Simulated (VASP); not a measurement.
# CdS (I-4m2) in VASP: notebook, part 2 of 2

VASP 6.6.1.

### Step 3. Relaxation of the atoms, PBE (strained cell)

File INCAR:

```
SYSTEM = CdS
  PREC = Accurate
  ENCUT = 450
  EDIFF = 1E-7
  ISMEAR = 0
  SIGMA = 0.02
  LREAL = .FALSE.
  LASPH = .TRUE.
  NELM = 120
  ALGO = Normal
  ISIF = 2
  LWAVE = .FALSE.
  LCHARG = .FALSE.
  GGA = PE
  IBRION = 2
  NSW = 60
  EDIFFG = -0.002
  GGA_COMPAT = .FALSE.
  NELMIN = 4
```

File KPOINTS:

```
Automatic mesh
0
G
  8 8 8
  0 0 0
```

File POSCAR:

```
CdS
1.0
    0.0000000000      2.9930180601      2.9216550243
    2.9930180601      0.0000000000      2.9216550243
    2.9930180601      2.9930180601      0.0000000000
Cd S
1 1
Direct
    0.0000000000      0.0000000000      0.0000000000
    0.2500000000      0.2500000000      0.2500000000
```

Potentials or basis: VASP PAW PBE potentials, release 64 (Cd, S).

On the command line:

```bash
$ cat potpaw_PBE.64/Cd/POTCAR potpaw_PBE.64/S/POTCAR > POTCAR
$ mpirun -np 1 vasp_std > vasp.out
```

OUTCAR:

```text
SYSTEM = CdS
   PREC = Accurate
   ENCUT = 450
   EDIFF = 1E-7
   ISMEAR = 0
   LREAL = .FALSE.
   LASPH = .TRUE.
   NELM = 120
   ISIF = 2
   GGA = PE
   IBRION = 2
   NSW = 60
   EDIFFG = -0.002
   NELMIN = 4

 ion  position               nearest neighbor table
   1  0.000  0.000  0.000-   2 2.57   2 2.57   2 2.57   2 2.57
   2  0.250  0.250  0.250-   1 2.57   1 2.57   1 2.57   1 2.57

  LATTYP: Found a body centered tetragonal cell.
 ALAT       =     4.2327667330
 C/A-ratio  =     1.3804942292

  Lattice vectors:

 A1 = (   0.0000000000,  -2.9930180601,  -2.9216550243)
 A2 = (   0.0000000000,   2.9930180601,  -2.9216550243)
 A3 = (   2.9930180601,   0.0000000000,   2.9216550243)

Analysis of symmetry for initial positions (statically):
=====================================================================
 Subroutine PRICEL returns:
 Original cell was already a primitive cell.

 Routine SETGRP: Setting up the symmetry group for a
 body centered tetragonal supercell.

 Subroutine GETGRP returns: Found  8 space group operations
 (whereof  8 operations were pure point group operations)
 out of a pool of 16 trial point group operations.

The static configuration has the point symmetry D_2d.

Analysis of symmetry for dynamics (positions and initial velocities):
=====================================================================
 Subroutine PRICEL returns:
 Original cell was already a primitive cell.

 Routine SETGRP: Setting up the symmetry group for a
 body centered tetragonal supercell.

 Subroutine GETGRP returns: Found  8 space group operations
 (whereof  8 operations were pure point group operations)
 out of a pool of 16 trial point group operations.

The dynamic configuration has the point symmetry D_2d.

 Subroutine INISYM returns: Found  8 space group operations
 (whereof  8 operations are pure point group operations),
 and found     1 'primitive' translations

----------------------------------------------------------------------------------------

                                     Primitive cell

  volume of cell :      52.3453

  direct lattice vectors                    reciprocal lattice vectors
     0.000000000  2.993018060  2.921655024    -0.167055457  0.167055457  0.171135879
     2.993018060  0.000000000  2.921655024     0.167055457 -0.167055457  0.171135879
     2.993018060  2.993018060  0.000000000     0.167055457  0.167055457 -0.171135879

  length of vectors
     4.182609854  4.182609854  4.232766733     0.291723397  0.291723397  0.291723397

  position of ions in fractional coordinates (direct lattice)
     0.000000000  0.000000000  0.000000000
     0.250000000  0.250000000  0.250000000

  ion indices of the primitive-cell ions
   primitive index   ion index
                 1           1
                 2           2

----------------------------------------------------------------------------------------

[... 31 lines left out ...]
  0.125000  0.125000  0.000000      2.000000
[... 16 lines left out ...]
  0.250000  0.000000  0.125000     16.000000
  0.375000  0.000000  0.125000     16.000000
 [... further k-points ...]
   k-points           NKPTS =     59   k-points in BZ     NKDIM =     59   number of bands    NBANDS=     13
   number of dos      NEDOS =    301   number of ions     NIONS =      2
   total plane-waves  NPLWV =  27000
   dimension x,y,z NGX =    30 NGY =   30 NGZ =   30
   dimension x,y,z NGXF=    60 NGYF=   60 NGZF=   60
   ions per type =               1   1
   NGX,Y,Z   is equivalent  to a cutoff of  11.92, 11.92, 11.78 a.u.
   NGXF,Y,Z  is equivalent  to a cutoff of  23.85, 23.85, 23.57 a.u.
 SYSTEM =  CdS
   PREC   = accura    normal or accurate (medium, high low for compatibility)
   ISTART =      0    job   : 0-new  1-cont  2-samecut
   ICHARG =      2    charge: 1-file 2-atom 10-const
   ISPIN  =      1    spin polarized calculation?
   LNONCOLLINEAR =      F non collinear calculations
   LSORBIT =      F    spin-orbit coupling
   LASPH  =      T    aspherical Exc in radial PAW
   ENCUT  =  450.0 eV  33.07 Ry    5.75 a.u.   7.23  7.23  7.32*2*pi/ulx,y,z
   NELM   =    120;   NELMIN=  4; NELMDL= -5     # of ELM steps
   EDIFF  = 0.1E-06   stopping-criterion for ELM
   LREAL  =      F    real-space projection
   EDIFFG = -.2E-02   stopping-criterion for IOM
   NSW    =     60    number of steps for IOM
   IBRION =      2    ionic relax: 0-MD 1-quasi-New 2-CG
   NFREE  =      1    steps in history (QN), initial steepest desc. (CG)
   ISIF   =      2    stress and relaxation
   ISYM   =      2    0-nonsym 1-usesym 2-fastsym
   POTIM  = 0.5000    time-step for ionic-motion
   TEBEG  =    0.0;   TEEND  =   0.0 temperature during run
   PSTRESS=    0.0 pullay stress
   NELECT =      18.0000    total number of electrons
   NUPDOWN=      -1.0000    fix difference up-down
   EMIN   =  10.00;   EMAX   =-10.00  energy-range for DOS
   EFERMI =   0.00;   METHOD = LEGACY
   ISMEAR =     0;   SIGMA  =   0.02  broadening in eV -4-tet -1-fermi 0-gaus
   EFERMI_NEDOS =   21; number of points for ismear=-14 and -15
   IALGO  =     38    algorithm
   IMIX   =      4    mixing-type and parameters
     AMIX     =   0.40;   BMIX     =  1.00
     AMIX_MAG =   1.60;   BMIX_MAG =  1.00
  volume/ion in A,a.u.               =      26.17       176.62
  Fermi-wavevector in a.u.,A,eV,Ry     =   1.146938  2.167398 17.898000  1.315466
  Thomas-Fermi vector in A             =   2.283620
   LORBIT       =      0    0 simple, 1 ext, 2 COOP (PROOUT), +10 PAW based schemes
   GGA     = PE    functional components
   LHFCALC =     F    Hartree Fock is set to
   AEXX    =    0.0000 exact exchange contribution
   IVDW    =     0    specifies the selected vdW correction
   LEPSILON=     F    determine dielectric tensor
   LRPA    =     F    only Hartree local field effects (RPA)
 conjugate gradient relaxation of ions
 non-spin polarized calculation
 Gauss-broadening in eV      SIGMA  =   0.02
  energy-cutoff  :      450.00
  volume of cell :       52.35
 maximum number of plane-waves:      1162
 NGX is ok and might be reduce to    30

 number of electron      17.9999993 magnetization

 Free energy of the ion-electron system (eV)
  ---------------------------------------------------
  ext. energy  EPLUGINS =         0.00000000
  ---------------------------------------------------
  free energy    TOTEN  =        -6.14541883 eV

  energy without entropy =       -6.14541883  energy(sigma->0) =       -6.14541883

 E-fermi :   1.0480     XC(G=0):  -8.9018

 val. band max:        0.9144169988   @ k =   0.0000   0.0000   0.0000
 cond. band min:       1.8992535039   @ k =   0.0000   0.0000   0.0000
 fundamental gap:      0.9848365052
 Fermi energy:         1.0479668530

 k-point     1 :       0.0000    0.0000    0.0000
  band No.  band energies     occupation
      1     -11.1840      2.00000
      2      -6.6839      2.00000
      3      -6.6839      2.00000
      4      -6.6708      2.00000
      5      -6.2737      2.00000
      6      -6.2666      2.00000
      7       0.8485      2.00000
      8       0.8485      2.00000
      9       0.9144      2.00000
     10       1.8993      0.00000
     11       7.4242      0.00000
     12       7.4247      0.00000
     13       7.4247      0.00000
[... 354 lines left out ...]
  band No.  band energies     occupation
      1     -10.8717      2.00000
      2      -6.5846      2.00000
      3      -6.5543      2.00000
      4      -6.3214      2.00000
      5      -6.2392      2.00000
      6      -6.1859      2.00000
      7      -2.3100      2.00000
      8      -0.0123      2.00000
      9       0.1000      2.00000
     10       4.2718      0.00000
     11       6.8690      0.00000
     12       7.9015      0.00000
     13       8.4258      0.00000

 [... further k-points ...]

------------------------ aborting loop because EDIFF is reached ----------------------------------------

  FORCE on cell =-STRESS in cart. coord.  units (eV):
  Direction    XX          YY          ZZ          XY          YZ          ZX
  --------------------------------------------------------------------------------------
  -------------------------------------------------------------------------------------
  Total       -0.1035944     -0.1035944      0.0435318      0.0000000      0.0000000      0.0000000
  in kB       -3.1708032     -3.1708032      1.3324163      0.0000000      0.0000000      0.0000000
  external PRESSURE =      -1.6697300 kB  Pullay stress =       0.0000000 kB

 VOLUME and BASIS-vectors are now :
 -----------------------------------------------------------------------------
  energy-cutoff  :      450.00
  volume of cell :       52.35
      direct lattice vectors                 reciprocal lattice vectors
     0.000000000  2.993018060  2.921655024    -0.167055457  0.167055457  0.171135879
     2.993018060  0.000000000  2.921655024     0.167055457 -0.167055457  0.171135879
     2.993018060  2.993018060  0.000000000     0.167055457  0.167055457 -0.171135879

 POSITION                                       TOTAL-FORCE (eV/Angst)
 -----------------------------------------------------------------------------------
      0.00000      0.00000      0.00000         0.000000      0.000000     -0.000000
      1.49651      1.49651      1.46083        -0.000000     -0.000000      0.000000
 -----------------------------------------------------------------------------------
    total drift:                               -0.000000     -0.000000     -0.000000

  FREE ENERGIE OF THE ION-ELECTRON SYSTEM (eV)
  ---------------------------------------------------
  free  energy   TOTEN  =        -6.1454188338 eV

  energy  without entropy=       -6.1454188338  energy(sigma->0) =       -6.14541883

 reached required accuracy - stopping structural energy minimisation
```

CONTCAR:

```text
CdS
   1.00000000000000
     0.0000000000000000    2.9930180600999998    2.9216550243000001
     2.9930180600999998    0.0000000000000000    2.9216550243000001
     2.9930180600999998    2.9930180600999998    0.0000000000000000
  Cd              S
     1     1
Direct
     0.0000000000000000    0.0000000000000000    0.0000000000000000
     0.2500000000000000    0.2500000000000000    0.2500000000000000

  0.00000000E+00  0.00000000E+00  0.00000000E+00
  0.00000000E+00  0.00000000E+00  0.00000000E+00
```

Run time: 81 s. Hardware: 1 thread of AMD EPYC 7R13, shared host; peak memory 0.15 GiB.

What came out:

```
Free energy             : -6.1454 eV
Pressure after relaxing : -0.2 GPa
Band gap on the k mesh  : 0.98 eV
```

Final structure:
```xyz
2
Lattice="0.0000 2.9930 2.9217 2.9930 0.0000 2.9217 2.9930 2.9930 0.0000" Properties=species:S:1:pos:R:3 pbc="T T T"
Cd    0.0000    0.0000    0.0000
S     1.4965    1.4965    1.4608
```

Caveat: the cell differs from its parent crystal (strained cell).
